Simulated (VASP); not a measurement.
# Hg (R-3m) in VASP: further runs, part 2 of 2

VASP 6.6.1. The steps go on from the part before.

## 3. Single point, r2SCAN (26.12 Å³/atom)

This run uses another cell than the first one, of 26.12 Å³/atom.

POSCAR reads:

```
Hg
1.0
    1.9297661697      1.1141510175      2.0251407812
   -1.9297661697      1.1141510175      2.0251407812
    0.0000000000     -2.2283020350      2.0251407812
Hg
1
Direct
    0.0000000000      0.0000000000      0.0000000000
```

INCAR.step1 reads:

```
  PREC = Accurate
  ENCUT = 520
  ISMEAR = 0
  SIGMA = 0.1
  LREAL = False
  LASPH = True
  NELM = 80
  NBANDS = 12
  GGA = PE
  ALGO = Normal
  EDIFF = 1E-4
  LWAVE = True
  LCHARG = False
```

INCAR.step2 reads:

```
  PREC = Accurate
  ENCUT = 520
  EDIFF = 1E-7
  ISMEAR = 0
  SIGMA = 0.1
  LREAL = False
  LASPH = True
  NELM = 80
  ALGO = Normal
  ISIF = 2
  LWAVE = False
  LCHARG = True
  METAGGA = R2SCAN
  LMIXTAU = True
  LELF = True
  LVHAR = True
  NBANDS = 12
  ISTART = 1
```

KPOINTS reads:

```
regular mesh
0
Gamma
  12 12 12
```

Potentials or basis: VASP PAW PBE potentials, release 64 (Hg).

Command:

```
$ cat potpaw_PBE.64/Hg/POTCAR > POTCAR
$ cp INCAR.step1 INCAR
$ mpirun -np 1 vasp_std > vasp.out
$ cp INCAR.step2 INCAR
$ mpirun -np 1 vasp_std > vasp.out
```

It took 3.3 min on 1 thread of Intel Xeon 8259CL, shared host; peak memory 0.19 GiB.

The run converged. Its results:

```
Free energy            : -49.3433 eV
Pressure               : 1.3 GPa
Band gap on the k mesh : zero (bands 6 and 7 overlap by 4.19 eV)
```

Stress tensor (GPa, compression positive):
```
1.25 0.00 0.00
0.00 1.25 0.00
0.00 0.00 1.44
```

Levels at points of the mesh, in eV from the Fermi level:
```tsv
k point	band 2	band 3	band 4	band 5	band 6	band 7	band 8	band 9	band 10	band 11
(0.00, 0.00, 0.00)	-8.35	-8.35	-6.46	-6.46	-6.42	10.99	10.99	11.17	14.99	16.69
(0.50, 0.00, 0.00)	-8.25	-6.95	-6.72	-6.42	-2.86	-1.74	12.89	12.97	17.44	18.09
(0.50, 0.50, 0.00)	-8.17	-6.78	-6.76	-5.76	0.52	0.53	3.11	8.45	13.41	18.42
(0.50, 0.50, 0.50)	-7.79	-7.79	-5.77	-5.77	1.97	3.33	6.84	6.84	10.02	11.85
```

Caveat: the PAW data sets were made with another functional, which shifts forces and pressure a little; spin-orbit coupling is left out, which moves the levels of the heavy elements.

## 4. Single point, r2SCAN

This run uses another cell than the first one, of 26.93 Å³/atom.

POSCAR reads:

```
Hg
1.0
    1.9608464018      1.1320951979      2.0221143497
   -1.9608464018      1.1320951979      2.0221143497
    0.0000000000     -2.2641903958      2.0221143497
Hg
1
Direct
    0.0000000000      0.0000000000      0.0000000000
```

INCAR.step1 reads:

```
PREC = Accurate
ENCUT = 520
ISMEAR = 0
SIGMA = 0.1
LREAL = F
LASPH = T
NELM = 100
NBANDS = 12
GGA = PE
ALGO = Normal
EDIFF = 1E-4
LWAVE = T
LCHARG = F
```

INCAR.step2 reads:

```
PREC = Accurate
ENCUT = 520
EDIFF = 1E-6
ISMEAR = 0
SIGMA = 0.1
LREAL = F
LASPH = T
NELM = 100
ALGO = Normal
ISIF = 2
LWAVE = F
LCHARG = T
METAGGA = R2SCAN
LMIXTAU = T
LELF = T
LVHAR = T
NBANDS = 12
ISTART = 1
```

KPOINTS is that of step 3.

Potentials or basis: VASP PAW PBE potentials, release 64 (Hg).

Command:

```
$ cat potpaw_PBE.64/Hg/POTCAR > POTCAR
$ cp INCAR.step1 INCAR
$ mpirun -np 1 vasp_std > vasp.out
$ cp INCAR.step2 INCAR
$ mpirun -np 1 vasp_std > vasp.out
```

OUTCAR:

```text
PREC = Accurate
   ENCUT = 520
   EDIFF = 1E-6
   ISMEAR = 0
   LREAL = F
   LASPH = T
   NELM = 100
   ISIF = 2
   METAGGA = R2SCAN
   ISTART = 1

 ion  position               nearest neighbor table
   1  0.000  0.000  0.000-

  LATTYP: Found a trigonal (rhomboedric) cell.
 ALAT       =     3.0357049580
 COS(alpha) =     0.1655544039

  Lattice vectors:

 A1 = (   1.9608464018,   1.1320951979,   2.0221143497)
[... 539 lines left out ...]
     11      19.2665      0.00000
     12      19.8280      0.00000

 [... further k-points ...]

------------------------ aborting loop because EDIFF is reached ----------------------------------------

  FORCE on cell =-STRESS in cart. coord.  units (eV):
  Direction    XX          YY          ZZ          XY          YZ          ZX
  --------------------------------------------------------------------------------------
  -------------------------------------------------------------------------------------
  Total        0.0550153      0.0550153      0.0766991      0.0000000      0.0000000      0.0000000
  in kB        3.2727351      3.2727351      4.5626501      0.0000000      0.0000000      0.0000000
  external PRESSURE =       3.7027068 kB  Pullay stress =       0.0000000 kB

 VOLUME and BASIS-vectors are now :
 -----------------------------------------------------------------------------
  energy-cutoff  :      520.00
  volume of cell :       26.93
      direct lattice vectors                 reciprocal lattice vectors
     1.960846402  1.132095198  2.022114350     0.254991926  0.147219657  0.164843958
    -1.960846402  1.132095198  2.022114350    -0.254991926  0.147219657  0.164843958
     0.000000000 -2.264190396  2.022114350     0.000000000 -0.294439314  0.164843958

 POSITION                                       TOTAL-FORCE (eV/Angst)
 -----------------------------------------------------------------------------------
      0.00000      0.00000      0.00000         0.000000      0.000000     -0.000000
 -----------------------------------------------------------------------------------
    total drift:                                0.000000     -0.000000      0.000000

  FREE ENERGIE OF THE ION-ELECTRON SYSTEM (eV)
  ---------------------------------------------------
  free  energy   TOTEN  =       -49.3476096074 eV

  energy  without entropy=      -49.3461662191  energy(sigma->0) =      -49.34688791
```

OUTCAR.step1:

```text
PREC = Accurate
   ENCUT = 520
   ISMEAR = 0
   LREAL = F
   LASPH = T
[... 576 lines left out ...]

 POSITION                                       TOTAL-FORCE (eV/Angst)
 -----------------------------------------------------------------------------------
      0.00000      0.00000      0.00000         0.000000      0.000000      0.000000
 -----------------------------------------------------------------------------------
    total drift:                                0.000000      0.000000      0.000000

  FREE ENERGIE OF THE ION-ELECTRON SYSTEM (eV)
  ---------------------------------------------------
  free  energy   TOTEN  =        -0.1474992003 eV

  energy  without entropy=       -0.1458438234  energy(sigma->0) =       -0.14667151
```

Run time: 2.8 min. Hardware: 1 thread of Intel Xeon 8259CL, shared host; peak memory 0.19 GiB.

What came out:

- Free energy: -49.3476 eV
- Pressure: 0.4 GPa
- Band gap on the k mesh: zero (bands 6 and 7 overlap by 4.12 eV)

Caveat: the PAW data sets were made with another functional, which shifts forces and pressure a little; spin-orbit coupling is left out, which moves the levels of the heavy elements.

## 5. Summary

| cell | gap on the mesh (eV) | pressure (GPa) |
| --- | --- | --- |
| a = 3.037 Å, angles 74.1°, 1 atom | none | 1.4 |
| a = 3.011 Å, angles 79.7°, 1 atom | none | 1.3 |
| a = 3.036 Å, angles 80.5°, 1 atom | none | 0.4 |

Alike in all rows: task single point; level r2SCAN; potentials or basis VASP PAW PBE potentials, release 64 (Hg); no spin polarisation; k mesh 12 × 12 × 12; cutoff (eV) 520; smearing gaussian 0.1 eV.

Caveats: the PAW data sets were made with another functional, which shifts forces and pressure a little; spin-orbit coupling is left out, which moves the levels of the heavy elements.

Absolute energies hang on the potentials; compare differences alone.
